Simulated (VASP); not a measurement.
# PaSb (P4_2/mmc) in VASP: a series of runs

PaSb is run at these levels: LDA; tasks: relaxation of shape and atoms at fixed volume, single point.

Program: VASP 6.6.1. These are calculated values, not measurements. Logs are shortened: lines on timing, memory, paths and dates and some standing lists are left out, and cuts for length are marked.

## 1. The cell of the first run

Symmetry: P4_2/mmc, No. 131, tetragonal system. The conventional cell has a = 5.372 Å, b = 5.372 Å, c = 6.688 Å, α = 90.00°, β = 90.00°, γ = 90.00°. Within 4.2 Å of Pa (site symmetry mmm) lie 4 Sb at 3.16 Å. Sb (site symmetry -4m2) has 4 Pa at 3.16 Å and 2 Sb at 3.34 Å within 4.2 Å.

## 2. Relaxation of shape and atoms at fixed volume, LDA, collinear spin

Input file INCAR:

```
PREC = Accurate
ENCUT = 600
EDIFF = 1E-6
ISMEAR = 0
SIGMA = 0.05
LREAL = False
LASPH = True
NELM = 150
ALGO = Normal
ISIF = 4
LWAVE = False
LCHARG = False
ISPIN = 2
MAGMOM = 1.43 1.43 0 0
LORBIT = 11
LMAXMIX = 6
IBRION = 2
NSW = 60
EDIFFG = -0.04
```

Input file KPOINTS:

```
Automatic mesh
0
Gamma
  4 4 4
```

Input file POSCAR:

```
PaSb
1.0
    5.3720309160      0.0000000000      0.0000000000
    0.0000000000      5.3720309160      0.0000000000
    0.0000000000      0.0000000000      6.6881910794
Pa Sb
2 2
Direct
    0.0000000000      0.5000000000      0.0000000000
    0.5000000000      0.0000000000      0.5000000000
    0.0000000000      0.0000000000      0.2500000000
    0.0000000000      0.0000000000      0.7500000000
```

Potentials or basis: VASP PAW LDA potentials, release 64 (Pa, Sb).

Command:

```
$ cat potpaw_LDA.64/Pa/POTCAR potpaw_LDA.64/Sb/POTCAR > POTCAR
$ mpirun -np 1 vasp_std > vasp.out
```

OUTCAR:

```text
PREC = Accurate
   ENCUT = 600
   EDIFF = 1E-6
   ISMEAR = 0
   LREAL = False
   LASPH = True
   NELM = 150
   ISIF = 4
   ISPIN = 2
   LORBIT = 11
   IBRION = 2
   NSW = 60
   EDIFFG = -0.04

 ion  position               nearest neighbor table
   1  0.000  0.500  0.000-   3 3.16   4 3.16   3 3.16   4 3.16
   2  0.500  0.000  0.500-   3 3.16   4 3.16   3 3.16   4 3.16
   3  0.000  0.000  0.250-   1 3.16   2 3.16   1 3.16   2 3.16   4 3.34   4 3.34
   4  0.000  0.000  0.750-   1 3.16   2 3.16   1 3.16   2 3.16   3 3.34   3 3.34

  LATTYP: Found a simple tetragonal cell.
 ALAT       =     5.3720309160
 C/A-ratio  =     1.2450023434

  Lattice vectors:

 A1 = (   5.3720309160,   0.0000000000,   0.0000000000)
 A2 = (   0.0000000000,   5.3720309160,   0.0000000000)
 A3 = (   0.0000000000,   0.0000000000,   6.6881910794)

Analysis of symmetry for initial positions (statically):
=====================================================================
 Subroutine PRICEL returns:
 Original cell was already a primitive cell.

 Routine SETGRP: Setting up the symmetry group for a
 simple tetragonal supercell.

 Subroutine GETGRP returns: Found 16 space group operations
 (whereof  8 operations were pure point group operations)
 out of a pool of 16 trial point group operations.

The static configuration has the point symmetry D_2h.
 The point group associated with its full space group is D_4h.

Analysis of symmetry for dynamics (positions and initial velocities):
=====================================================================
 Subroutine PRICEL returns:
 Original cell was already a primitive cell.

 Routine SETGRP: Setting up the symmetry group for a
 simple tetragonal supercell.

 Subroutine GETGRP returns: Found 16 space group operations
 (whereof  8 operations were pure point group operations)
 out of a pool of 16 trial point group operations.

The dynamic configuration has the point symmetry D_2h.
 The point group associated with its full space group is D_4h.

Analysis of structural, dynamic, and magnetic symmetry:
=====================================================================
 Subroutine PRICEL returns:
 Original cell was already a primitive cell.

 Routine SETGRP: Setting up the symmetry group for a
 simple tetragonal supercell.

 Subroutine GETGRP returns: Found 16 space group operations
 (whereof  8 operations were pure point group operations)
 out of a pool of 16 trial point group operations.

The overall configuration has the point symmetry D_2h.
 The point group associated with its full space group is D_4h.

 Subroutine INISYM returns: Found 16 space group operations
 (whereof  8 operations are pure point group operations),
 and found     1 'primitive' translations

----------------------------------------------------------------------------------------

                                     Primitive cell

  volume of cell :     193.0126

  direct lattice vectors                    reciprocal lattice vectors
     5.372030916  0.000000000  0.000000000     0.186149338  0.000000000  0.000000000
     0.000000000  5.372030916  0.000000000     0.000000000  0.186149338  0.000000000
     0.000000000  0.000000000  6.688191079     0.000000000  0.000000000  0.149517259

  length of vectors
     5.372030916  5.372030916  6.688191079     0.186149338  0.186149338  0.149517259

  position of ions in fractional coordinates (direct lattice)
     0.000000000  0.500000000  0.000000000
     0.500000000  0.000000000  0.500000000
     0.000000000  0.000000000  0.250000000
     0.000000000  0.000000000  0.750000000

  ion indices of the primitive-cell ions
   primitive index   ion index
                 1           1
                 2           2
                 3           3
                 4           4

----------------------------------------------------------------------------------------

 KPOINTS: Automatic mesh

Automatic generation of k-mesh.
 Grid dimensions read from file:
 generate k-points for:    4    4    4

 Generating k-lattice:

  Cartesian coordinates                     Fractional coordinates (reciprocal lattice)
     0.046537335  0.000000000  0.000000000     0.250000000  0.000000000  0.000000000
     0.000000000  0.046537335  0.000000000     0.000000000  0.250000000  0.000000000
     0.000000000  0.000000000  0.037379315     0.000000000  0.000000000  0.250000000

  Length of vectors
     0.046537335  0.046537335  0.037379315

  Shift w.r.t. Gamma in fractional coordinates (k-lattice)
     0.000000000  0.000000000  0.000000000

 Subroutine IBZKPT returns following result:
 ===========================================

 Found     18 irreducible k-points:

 Following reciprocal coordinates:
            Coordinates               Weight
  0.000000  0.000000  0.000000      1.000000
  0.250000  0.000000  0.000000      4.000000
  0.500000  0.000000  0.000000      2.000000
  0.250000  0.250000  0.000000      4.000000
  0.500000  0.250000  0.000000      4.000000
  0.500000  0.500000  0.000000      1.000000
[... 10 lines left out ...]
  0.500000  0.250000  0.500000      4.000000
  0.500000  0.500000  0.500000      1.000000
   k-points           NKPTS =     18   k-points in BZ     NKDIM =     18   number of bands    NBANDS=     23
   number of dos      NEDOS =    301   number of ions     NIONS =      4
   total plane-waves  NPLWV = 124416
   dimension x,y,z NGX =    48 NGY =   48 NGZ =   54
   dimension x,y,z NGXF=    96 NGYF=   96 NGZF=  108
   ions per type =               2   2
   NGX,Y,Z   is equivalent  to a cutoff of  14.85, 14.85, 13.42 a.u.
   NGXF,Y,Z  is equivalent  to a cutoff of  29.71, 29.71, 26.85 a.u.
 SYSTEM =  unknown system
   PREC   = accura    normal or accurate (medium, high low for compatibility)
   ISTART =      0    job   : 0-new  1-cont  2-samecut
   ICHARG =      2    charge: 1-file 2-atom 10-const
   ISPIN  =      2    spin polarized calculation?
   LNONCOLLINEAR =      F non collinear calculations
   LSORBIT =      F    spin-orbit coupling
   LASPH  =      T    aspherical Exc in radial PAW
   ENCUT  =  600.0 eV  44.10 Ry    6.64 a.u.  10.73 10.73 13.36*2*pi/ulx,y,z
   NELM   =    150;   NELMIN=  2; NELMDL= -5     # of ELM steps
   EDIFF  = 0.1E-05   stopping-criterion for ELM
   LREAL  =      F    real-space projection
   EDIFFG = -.4E-01   stopping-criterion for IOM
   NSW    =     60    number of steps for IOM
   IBRION =      2    ionic relax: 0-MD 1-quasi-New 2-CG
   NFREE  =      1    steps in history (QN), initial steepest desc. (CG)
   ISIF   =      4    stress and relaxation
   ISYM   =      2    0-nonsym 1-usesym 2-fastsym
   POTIM  = 0.5000    time-step for ionic-motion
   TEBEG  =    0.0;   TEEND  =   0.0 temperature during run
   PSTRESS=    0.0 pullay stress
   NELECT =      36.0000    total number of electrons
   NUPDOWN=      -1.0000    fix difference up-down
   EMIN   =  10.00;   EMAX   =-10.00  energy-range for DOS
[... 5 lines left out ...]
     AMIX     =   0.40;   BMIX     =  1.00
     AMIX_MAG =   1.60;   BMIX_MAG =  1.00
  volume/ion in A,a.u.               =      48.25       325.63
  Fermi-wavevector in a.u.,A,eV,Ry     =   0.935364  1.767581 11.903805  0.874905
  Thomas-Fermi vector in A             =   2.062263
   LORBIT       =     11    0 simple, 1 ext, 2 COOP (PROOUT), +10 PAW based schemes
   GGA     = CA    functional components
   LHFCALC =     F    Hartree Fock is set to
   AEXX    =    0.0000 exact exchange contribution
   IVDW    =     0    specifies the selected vdW correction
   LEPSILON=     F    determine dielectric tensor
   LRPA    =     F    only Hartree local field effects (RPA)
 conjugate gradient relaxation of ions
 spin polarized calculation
 Gauss-broadening in eV      SIGMA  =   0.05
  energy-cutoff  :      600.00
  volume of cell :      193.01
 maximum number of plane-waves:      6464
 NGX is ok and might be reduce to    48
   NGX = 21   NGY = 21   NGZ = 27

--------------------------------------- Ionic step        1  -------------------------------------------

 number of electron      35.9999999 magnetization       3.7476759

 Free energy of the ion-electron system (eV)
  ---------------------------------------------------
  ext. energy  EPLUGINS =         0.00000000
  ---------------------------------------------------
  free energy    TOTEN  =       -25.56221693 eV

  energy without entropy =      -25.52481834  energy(sigma->0) =      -25.54351763

------------------------ aborting loop because EDIFF is reached ----------------------------------------

  FORCE on cell =-STRESS in cart. coord.  units (eV):
  Direction    XX          YY          ZZ          XY          YZ          ZX
  --------------------------------------------------------------------------------------
  -------------------------------------------------------------------------------------
  Total       -8.6098490     -8.6098490     -3.9185235      0.0000000      0.0000000      0.0000000
  in kB      -71.4694494    -71.4694494    -32.5272510      0.0000000      0.0000000      0.0000000
  external PRESSURE =     -58.4887166 kB  Pullay stress =       0.0000000 kB
[... 137 lines left out ...]
  energy  without entropy=      -25.7434708475  energy(sigma->0) =      -25.75945747

--------------------------------------- Ionic step        5  -------------------------------------------

 number of electron      36.0000004 magnetization       3.2158781

 Free energy of the ion-electron system (eV)
  ---------------------------------------------------
  ext. energy  EPLUGINS =         0.00000000
  ---------------------------------------------------
  free energy    TOTEN  =       -26.17220346 eV

  energy without entropy =      -26.13532883  energy(sigma->0) =      -26.15376614

 E-fermi :   4.2338     XC(G=0):  -8.3540

 val. band max:        4.2290819105   @ k =   0.5000   0.2500   0.5000
 cond. band min:       4.2346942159   @ k =   0.5000   0.5000   0.2500
 fundamental gap:      0.0056123054
 Fermi energy:         4.2337861324

 spin component 1

 k-point     1 :       0.0000    0.0000    0.0000
  band No.  band energies     occupation
      1     -38.5642      1.00000
      2     -38.5631      1.00000
      3     -15.1469      1.00000
      4     -15.1250      1.00000
      5     -15.1250      1.00000
      6     -15.0594      1.00000
[... 441 lines left out ...]
      6     -15.1566      1.00000
[... 15 lines left out ...]
     22       4.3046      0.02260
     23       4.3046      0.02260
 Fermi energy:         4.2337861324

 spin component 2

 k-point     1 :       0.0000    0.0000    0.0000
  band No.  band energies     occupation
      1     -37.9449      1.00000
      2     -37.9438      1.00000
      3     -14.6678      1.00000
      4     -14.6086      1.00000
      5     -14.6086      1.00000
      6     -14.5719      1.00000
[... 488 lines left out ...]
  FREE ENERGIE OF THE ION-ELECTRON SYSTEM (eV)
  ---------------------------------------------------
  free  energy   TOTEN  =       -26.1722034611 eV

  energy  without entropy=      -26.1353288257  energy(sigma->0) =      -26.15376614

 reached required accuracy - stopping structural energy minimisation

 total charge

# of ion       s       p       d       f       tot
--------------------------------------------------
    1        2.142   5.781   0.831   1.550  10.303
    2        2.142   5.781   0.831   1.550  10.303
    3        1.145   1.376   0.014   0.000   2.535
    4        1.145   1.376   0.014   0.000   2.535
--------------------------------------------------
tot          6.574  14.314   1.690   3.100  25.677

 magnetization (x)

# of ion       s       p       d       f       tot
--------------------------------------------------
    1        0.020   0.010   0.151   1.114   1.296
    2        0.020   0.010   0.151   1.114   1.296
    3       -0.004  -0.038   0.005   0.000  -0.037
    4       -0.004  -0.038   0.005   0.000  -0.037
--------------------------------------------------
tot          0.032  -0.056   0.312   2.228   2.516
```

Wall time 1.6 h (1 thread of AMD EPYC 7R43 (Zen 3), shared host); peak memory 0.38 GiB.

Results:

```
Free energy                                           : -26.1722 eV
Energy gained by relaxing                             : 152.5 meV/atom
Ionic steps                                           : 5
Pressure after relaxing                               : -7.1 GPa
Net moment                                            : 3.22 μB per cell
Site moments                                          : Pa +1.30; Sb -0.04 μB
Valence electrons inside the program's atomic spheres : Pa 10.30; Sb 2.54
```

Stress tensor (GPa, compression positive):
```
-7.17  0.00  0.00
 0.00 -7.17  0.00
 0.00  0.00 -7.01
```

The path:
```csv
step,energy change (eV),largest force (eV/Å),pressure (GPa),volume (Å³)
1,0.0000,0.0000,-5.85,193.01
2,-0.1631,0.0000,-5.96,193.01
3,-0.5543,0.0000,-6.67,193.01
4,-0.2132,0.0000,-8.95,193.01
5,-0.6100,0.0000,-7.12,193.01
```

Final structure:
```cif
data_structure
_symmetry_space_group_name_H-M 'P 1'
_symmetry_Int_Tables_number 1
_cell_length_a 4.8613
_cell_length_b 4.8613
_cell_length_c 8.1673
_cell_angle_alpha 90.000
_cell_angle_beta 90.000
_cell_angle_gamma 90.000
_cell_volume 193.01
loop_
_atom_site_label
_atom_site_type_symbol
_atom_site_fract_x
_atom_site_fract_y
_atom_site_fract_z
_atom_site_occupancy
Pa1 Pa 0.00000 0.50000 0.00000 1
Pa2 Pa 0.50000 0.00000 0.50000 1
Sb1 Sb 0.00000 0.00000 0.25000 1
Sb2 Sb 0.00000 0.00000 0.75000 1
```

Caveat: the highest band is partly filled, so the run has too few bands; a cell axis changed by over 15 % at a fixed basis, so the end point is rough; spin-orbit coupling is left out, which moves the levels of the heavy elements.

(Part 1 of 2 ends here.)
